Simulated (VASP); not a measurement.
# CoO (Pm-3m) in VASP: notebook, part 2 of 3

VASP 6.6.1.

### 3 Single point, PBE

This run uses another cell than the first one, of 8.35 Å³/atom.

Contents of INCAR:

```
PREC = Accurate
ENCUT = 520
EDIFF = 1E-6
ISMEAR = 0
SIGMA = 0.1
LREAL = False
LASPH = True
NELM = 100
ALGO = Normal
ISIF = 2
LWAVE = False
LCHARG = True
GGA = PE
LELF = True
LVHAR = True
NBANDS = 14
```

Contents of KPOINTS:

```
regular mesh
0
Gamma
  16 16 16
```

Contents of POSCAR:

```
CoO
1.0
    2.5560078487      0.0000000000      0.0000000000
    0.0000000000      2.5560078487      0.0000000000
    0.0000000000      0.0000000000      2.5560078487
Co O
1 1
Direct
    0.0000000000      0.0000000000      0.0000000000
    0.5000000000      0.5000000000      0.5000000000
```

Potentials or basis: VASP PAW PBE potentials, release 64 (Co, O).

Command:

```console
cat potpaw_PBE.64/Co/POTCAR potpaw_PBE.64/O/POTCAR > POTCAR
mpirun -np 1 vasp_std > vasp.out
```

OUTCAR:

```text
PREC = Accurate
   ENCUT = 520
   EDIFF = 1E-6
   ISMEAR = 0
   LREAL = False
   LASPH = True
   NELM = 100
   ISIF = 2
   GGA = PE

 ion  position               nearest neighbor table
   1  0.000  0.000  0.000-   2 2.21   2 2.21   2 2.21   2 2.21   2 2.21   2 2.21   2 2.21   2 2.21

   2  0.500  0.500  0.500-   1 2.21   1 2.21   1 2.21   1 2.21   1 2.21   1 2.21   1 2.21   1 2.21

  LATTYP: Found a simple cubic cell.
 ALAT       =     2.5560078487

  Lattice vectors:

 A1 = (   2.5560078487,   0.0000000000,   0.0000000000)
 A2 = (   0.0000000000,   2.5560078487,   0.0000000000)
 A3 = (   0.0000000000,   0.0000000000,   2.5560078487)

Analysis of symmetry for initial positions (statically):
=====================================================================
 Subroutine PRICEL returns:
 Original cell was already a primitive cell.

 Routine SETGRP: Setting up the symmetry group for a
 simple cubic supercell.

 Subroutine GETGRP returns: Found 48 space group operations
 (whereof 48 operations were pure point group operations)
 out of a pool of 48 trial point group operations.

The static configuration has the point symmetry O_h .

Analysis of symmetry for dynamics (positions and initial velocities):
[... 169 lines left out ...]
      1     -11.4913      2.00000
      2       6.4232      2.00000
      3       6.4232      2.00000
      4       6.4232      2.00000
      5       6.4466      2.00000
      6       6.4466      2.00000
      7       9.1306      2.00000
      8       9.1306      2.00000
      9       9.1306      2.00000
     10      11.1175      0.00000
     11      25.9188      0.00000
     12      25.9188      0.00000
     13      31.0607      0.00000
     14      31.0607      0.00000
[... 377 lines left out ...]
      1     -10.0003      2.00000
      2       0.7426      2.00000
      3       5.0805      2.00000
      4       5.6348      2.00000
      5       7.0260      2.00000
      6       9.0995      2.00000
      7       9.5098      1.57450
      8       9.8951      0.00000
      9      10.2487      0.00000
     10      17.3429      0.00000
     11      18.3056      0.00000
     12      26.5763      0.00000
     13      26.8000      0.00000
     14      28.9377      0.00000

 [... further k-points ...]
[... 5 lines left out ...]
  --------------------------------------------------------------------------------------
  -------------------------------------------------------------------------------------
  Total       -0.0530533     -0.0530533     -0.0530533      0.0000000      0.0000000      0.0000000
  in kB       -5.0902167     -5.0902167     -5.0902167      0.0000000      0.0000000      0.0000000
  external PRESSURE =      -5.0902167 kB  Pullay stress =       0.0000000 kB

 VOLUME and BASIS-vectors are now :
 -----------------------------------------------------------------------------
  energy-cutoff  :      520.00
  volume of cell :       16.70
      direct lattice vectors                 reciprocal lattice vectors
     2.556007849  0.000000000  0.000000000     0.391235105  0.000000000  0.000000000
     0.000000000  2.556007849  0.000000000     0.000000000  0.391235105  0.000000000
     0.000000000  0.000000000  2.556007849     0.000000000  0.000000000  0.391235105

 POSITION                                       TOTAL-FORCE (eV/Angst)
 -----------------------------------------------------------------------------------
      0.00000      0.00000      0.00000         0.000000      0.000000      0.000000
      1.27800      1.27800      1.27800         0.000000      0.000000      0.000000
 -----------------------------------------------------------------------------------
    total drift:                               -0.000000      0.000000      0.000000

  FREE ENERGIE OF THE ION-ELECTRON SYSTEM (eV)
  ---------------------------------------------------
  free  energy   TOTEN  =       -11.8886057260 eV

  energy  without entropy=      -11.8676190631  energy(sigma->0) =      -11.87811239
```

OSZICAR:

```text
N       E                     dE             d eps       ncg     rms          rms(c)
DAV:   1     0.771141080803E+02    0.77114E+02   -0.70073E+03  4802   0.127E+03
DAV:   2    -0.986267355084E+01   -0.86977E+02   -0.76348E+02  5004   0.259E+02
DAV:   3    -0.141943117843E+02   -0.43316E+01   -0.41630E+01  5136   0.636E+01
DAV:   4    -0.142433916812E+02   -0.49080E-01   -0.49024E-01  5476   0.667E+00
DAV:   5    -0.142447397341E+02   -0.13481E-02   -0.13480E-02  5326   0.114E+00    0.124E+01
DAV:   6    -0.153545916095E+02   -0.11099E+01   -0.22747E+01  5770   0.746E+01    0.206E+01
DAV:   7    -0.121368186988E+02    0.32178E+01   -0.17529E+01  5838   0.718E+01    0.500E+00
DAV:   8    -0.118924340782E+02    0.24438E+00   -0.80720E-01  6264   0.157E+01    0.143E+00
DAV:   9    -0.118912560144E+02    0.11781E-02   -0.38247E-02  4842   0.194E+00    0.502E-01
DAV:  10    -0.118888575221E+02    0.23985E-02   -0.10981E-02  5740   0.208E+00    0.154E-01
DAV:  11    -0.118886366189E+02    0.22090E-03   -0.79133E-04  6120   0.374E-01    0.746E-02
DAV:  12    -0.118886124372E+02    0.24182E-04   -0.95399E-05  5948   0.101E-01    0.264E-02
DAV:  13    -0.118886060726E+02    0.63645E-05   -0.23358E-05  5740   0.943E-02    0.120E-02
DAV:  14    -0.118886057260E+02    0.34660E-06   -0.12873E-06  3146   0.144E-02
   1 F= -.11888606E+02 E0= -.11878112E+02  d E =-.209867E-01
```

stdout:

```text
POSCAR found type information on POSCAR CoO
 POSCAR found :  2 types and       2 ions
 scaLAPACK will be used
 LDA part: xc-table for (Slater+PW92), standard interpolation
 POSCAR, INCAR and KPOINTS ok, starting setup
 FFT: planning ... GRIDC
 FFT: planning ... GRID_SOFT
 FFT: planning ... GRID
 WAVECAR not read
 entering main loop
```

It took 21 s on 1 thread of AMD EPYC 9R45 (Zen 5), shared host; peak memory 0.12 GiB.

What came out:

| Item | Value |
| --- | --- |
| Free energy | -11.8886 eV |
| Pressure | -0.5 GPa |
| Band gap on the k mesh | zero (an odd number of electrons rules out a gap without spin polarisation) |

Levels at points of the mesh, in eV from the Fermi level:
```csv
k point,band 4,band 5,band 6,band 7,band 8,band 9,band 10,band 11
"(0.00, 0.00, 0.00)",-3.14,-3.12,-3.12,-0.44,-0.44,-0.44,1.55,16.35
"(0.50, 0.00, 0.00)",-4.10,-2.66,-0.33,-0.04,0.87,0.87,6.94,9.09
"(0.50, 0.50, 0.00)",-2.65,-2.20,-1.32,-1.18,-1.18,0.24,6.98,12.04
"(0.50, 0.50, 0.50)",-7.36,0.28,0.28,1.20,1.20,1.20,7.38,7.38
```

Caveat: an odd number of electrons without spin polarisation forces a metal; a magnetic or distorted state may lie lower; the run has no spin polarisation; semilocal functionals often make such compounds metallic where correlation or magnetic order opens a gap, which also shifts bond lengths. Spin polarisation is off, so any magnetic state and its effect on volume and gap are missing.

### 4 Single point, PBE

Contents of INCAR:

```
SYSTEM = CoO
  PREC = Accurate
  ENCUT = 520
  EDIFF = 1E-6
  ISMEAR = 0
  SIGMA = 0.1
  LREAL = .False.
  LASPH = .True.
  NELM = 60
  ALGO = Normal
  ISIF = 2
  LWAVE = .False.
  LCHARG = .False.
  GGA = PE
  NBANDS = 14
```

Contents of KPOINTS:

```
Automatic mesh
0
Gamma
  16 16 16
  0 0 0
```

Contents of POSCAR:

```
CoO
1.0
    2.6161540276      0.0000000000      0.0000000000
    0.0000000000      2.6161540276      0.0000000000
    0.0000000000      0.0000000000      2.6161540276
Co O
1 1
Direct
    0.0000000000      0.0000000000      0.0000000000
    0.5000000000      0.5000000000      0.5000000000
```

Command:

```console
cat potpaw_PBE.64/Co/POTCAR potpaw_PBE.64/O/POTCAR > POTCAR
mpirun -np 1 vasp_std > vasp.out
```

Run time: 19 s. Hardware: 1 thread of AMD EPYC 9R45 (Zen 5), shared host; peak memory 0.12 GiB.

The run converged. Its results:

* Free energy: -11.8313 eV
* Pressure: -14.2 GPa
* Band gap on the k mesh: zero (an odd number of electrons rules out a gap without spin polarisation)

Levels at points of the mesh, in eV from the Fermi level:
| k point | band 5 | band 6 | band 7 | band 8 | band 9 | band 10 |
| --- | --- | --- | --- | --- | --- | --- |
| (0.00, 0.00, 0.00) | -2.78 | -2.78 | -0.39 | -0.39 | -0.39 | 1.10 |
| (0.50, 0.00, 0.00) | -2.38 | -0.30 | -0.03 | 0.79 | 0.79 | 6.50 |
| (0.50, 0.50, 0.00) | -1.99 | -1.24 | -1.04 | -1.04 | 0.21 | 6.57 |
| (0.50, 0.50, 0.50) | 0.25 | 0.25 | 1.09 | 1.09 | 1.09 | 7.24 |

Caveat: the cell stands under tension; an odd number of electrons without spin polarisation forces a metal; a magnetic or distorted state may lie lower; the run has no spin polarisation; semilocal functionals often make such compounds metallic where correlation or magnetic order opens a gap, which also shifts bond lengths. Spin polarisation is off, so any magnetic state and its effect on volume and gap are missing.

(Continued in part 3 of 3.)
